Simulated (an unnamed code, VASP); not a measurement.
## Ga: VASP beside the unnamed code

The input POSCAR:

```
Ga
1.0
   -1.3618800000      1.3618800000      2.1955650000
    1.3618800000     -1.3618800000      2.1955650000
    1.3618800000      1.3618800000     -2.1955650000
Ga
1
Direct
    0.0000000000      0.0000000000      0.0000000000
```

Contents of INCAR.step1:

```
SYSTEM = Ga
PREC = Accurate ; ENCUT = 520
ISMEAR = 0 ; SIGMA = 0.15
LREAL = .FALSE. ; LASPH = .TRUE.
NELM = 60 ; NBANDS = 12
GGA = PE ; ALGO = Normal
EDIFF = 1E-4 ; LWAVE = .TRUE.
LCHARG = .FALSE.
```

Contents of INCAR.step2:

```
SYSTEM = Ga
PREC = Accurate ; ENCUT = 520
EDIFF = 1E-6 ; ISMEAR = 0
SIGMA = 0.15 ; LREAL = .FALSE.
LASPH = .TRUE. ; NELM = 60
ALGO = Normal ; ISIF = 2
LWAVE = .FALSE. ; LCHARG = .FALSE.
METAGGA = R2SCAN ; LMIXTAU = .TRUE.
NBANDS = 12 ; ISTART = 1
```

Contents of KPOINTS:

```
Automatic mesh
0
G
  24 24 24
  0 0 0
```

Input for the unnamed code:

```yaml
crystal:
  lattice:
    - [-1.36188, 1.36188, 2.195565]
    - [1.36188, -1.36188, 2.195565]
    - [1.36188, 1.36188, -2.195565]
  atoms:
    - { symbol: Ga, position: [0.0, 0.0, 0.0] }
basis:
  ecutwfc: 500
kpoints:
  mp_grid: { grid: [24, 24, 24] }
hamiltonian:
  xc: r2scan
scf:
  occupations: { method: gaussian, width: 0.15 }
output:
  forces: true
  stress: true
  eigenvalues: true
```

Change from the starting cell: strain -0.030 along x and y, -0.015 along z, atoms carried along.

Alike in both runs: task single point; functional r2SCAN; k mesh 24 × 24 × 24; occupations gaussian, width 0.15 eV; no spin polarisation.

|  | VASP | unnamed code |
| --- | --- | --- |
| version | VASP 6.6.1 | unnamed code |
| potentials or method | VASP PAW PBE potentials, release 64 (Ga_d) | scalar-relativistic, plane waves, PAW |
| plane-wave cutoff (eV) | 520 | 500 |
| valence electrons in the cell | 13 | 13 |

|  | VASP | unnamed code | unnamed code less VASP |
| --- | --- | --- | --- |
| gap on the k mesh at the Fermi level (eV) | none | none | - |
| pressure (GPa) | 6.8 | 6.7 | -0.12 |
| traceless stress, the component that is largest in VASP (GPa) | -0.20 | -0.17 | +0.031 |

VASP's potentials were made for PBE, not for r2SCAN. A gap of «none» marks a metal or a gap that the smearing closes. The functional is the same, so the differences come from potentials, cutoffs and numerics.

Time and hardware:

|  | VASP | unnamed code |
| --- | --- | --- |
| wall time | not given | 27 s |
| run on | 1 core | 1 thread |
| processor | AMD EPYC 7R13 (Zen 3) | Arm Neoverse V1 |
| launch command | `mpirun -np 1 vasp_std > vasp.out` | `dft run input.yaml --threads 1 --pin off --max-ram 2560MiB --backend cpu --events-out ev --progress --plain --runs-dir out` |

Each run was timed once on a host shared with other jobs, which can slow it. A run may also have computed things that aren't shown. The unnamed code was a development build. These times show the scale of the cost.
